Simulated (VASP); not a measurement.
Wanted: the native input for a VASP 6.6.1 run.

```
Task                    : single point
Functional              : PBE
Dispersion              : D3(BJ)
Potentials or basis     : VASP PAW PBE potentials, release 64 (Sn_d, P, O)
Cutoff                  : 520 eV
k mesh                  : 18 × 18 × 8
Occupations             : gaussian, width 0.1 eV
Spin                    : no spin polarisation
Dipole correction       : no
k mesh for the DOS      : 27 × 27 × 12
Occupations for the DOS : tetrahedron
Further INCAR settings  : ALGO = Normal; EDIFF = 1e-06
```

The system is SnPO.

```
Sn P O
1.0
     3.28743    0.00000    0.00000
    -1.64371    2.84700    0.00000
     0.00000    0.00000    5.69128
Sn P O
1 1 1
Direct
  0.66667 0.33333 0.84719
  0.33333 0.66667 0.52179
  0.00000 0.00000 0.02961
```

These files were run (other wordings do the same):

POSCAR

```
SnPO
1.0
    3.2874296847      0.0000000000      0.0000000000
   -1.6437148424      2.8469976201      0.0000000000
    0.0000000000      0.0000000000      5.6912772789
Sn P O
1 1 1
Direct
    0.6666666667      0.3333333333      0.8471931969
    0.3333333333      0.6666666667      0.5217919049
    0.0000000000      0.0000000000      0.0296110883
```

INCAR.step1

```
  ALGO = Normal
  EDIFF = 1E-6
  ENCUT = 520
  GGA = PE
  ISIF = 2
  ISMEAR = 0
  IVDW = 12
  LASPH = T
  LCHARG = T
  LREAL = F
  LWAVE = F
  NBANDS = 20
  NELM = 100
  PREC = Accurate
  SIGMA = 0.1
```

KPOINTS.step1

```
k-points
0
Gamma
  18 18 8
```

INCAR.step2

```
  ALGO = Normal
  EDIFF = 1E-6
  ENCUT = 520
  GGA = PE
  ICHARG = 11
  ISIF = 2
  ISMEAR = -5
  IVDW = 12
  LASPH = T
  LCHARG = F
  LORBIT = 10
  LREAL = F
  LWAVE = F
  NEDOS = 1001
  NELM = 100
  PREC = Accurate
  SIGMA = 0.1
```

KPOINTS.step2

```
k-points
0
Gamma
  27 27 12
```

Potentials or basis: VASP PAW PBE potentials, release 64 (Sn_d, P, O).

Run with:

```sh
$ cat potpaw_PBE.64/Sn_d/POTCAR potpaw_PBE.64/P/POTCAR potpaw_PBE.64/O/POTCAR > POTCAR
$ cp INCAR.step1 INCAR
$ cp KPOINTS.step1 KPOINTS
$ mpirun -np 1 vasp_std > vasp.out
$ cp INCAR.step2 INCAR
$ cp KPOINTS.step2 KPOINTS
$ mpirun -np 1 vasp_std > vasp.out
```

It gave:

```json
{
 "Valence electrons inside the program's atomic spheres": "Sn 12.26; P 2.41; O 4.96",
 "Dispersion energy per atom": "-0.278 eV"
}
```

Caveat: an odd number of electrons without spin polarisation forces a metal; a magnetic or distorted state may lie lower.

It took 3.5 min on 1 thread of Intel(R) Xeon(R) 6975P-C (Granite Rapids), with other jobs on the host, peak memory 0.82 GiB.
